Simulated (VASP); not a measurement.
# MoS2: single point with LDA

System: MoS2, a slab with vacuum.

```xyz
3
Lattice="3.1201 0.0000 0.0000 -1.5600 2.7021 0.0000 0.0000 0.0000 24.9032" Properties=species:S:1:pos:R:3 pbc="T T T"
S     1.5600    0.9007   14.5047
S     1.5600    0.9007   17.6347
Mo   -1.5600    2.7021   16.0804
```

```
Program                : VASP 6.6.1
Task                   : single point
Functional             : LDA
Potentials or basis    : VASP PAW LDA potentials, release 64 (S, Mo_sv)
Cutoff                 : 400 eV
k mesh                 : 12 × 12 × 1
Occupations            : gaussian, width 0.04 eV
Spin                   : no spin polarisation
Dipole correction      : yes
Further INCAR settings : ALGO = Normal; EDIFF = 1e-06; NBANDS = 20; NELMDL = -8
```

```
Largest force          : 0.390 eV/Å
Band gap on the k mesh : 1.89 eV
```

Forces in eV/Å, atoms in the order of the input:
```
S    0.000  0.000  0.390
S    0.000  0.000 -0.053
Mo   0.000  0.000 -0.336
```

Levels at points of the mesh, in eV from the valence-band top:
```tsv
k point	band 11	band 12	band 13	band 14	band 15	band 16
(0.00, 0.00, 0.00)	-1.41	-1.41	-0.16	2.94	2.94	3.21
(0.50, 0.00, 0.00)	-1.97	-0.81	-0.65	2.48	2.96	3.95
```

Wall time 80 s on 1 thread of Intel(R) Xeon(R) Platinum 8488C (Sapphire Rapids), on a shared host, peak memory 0.22 GiB.
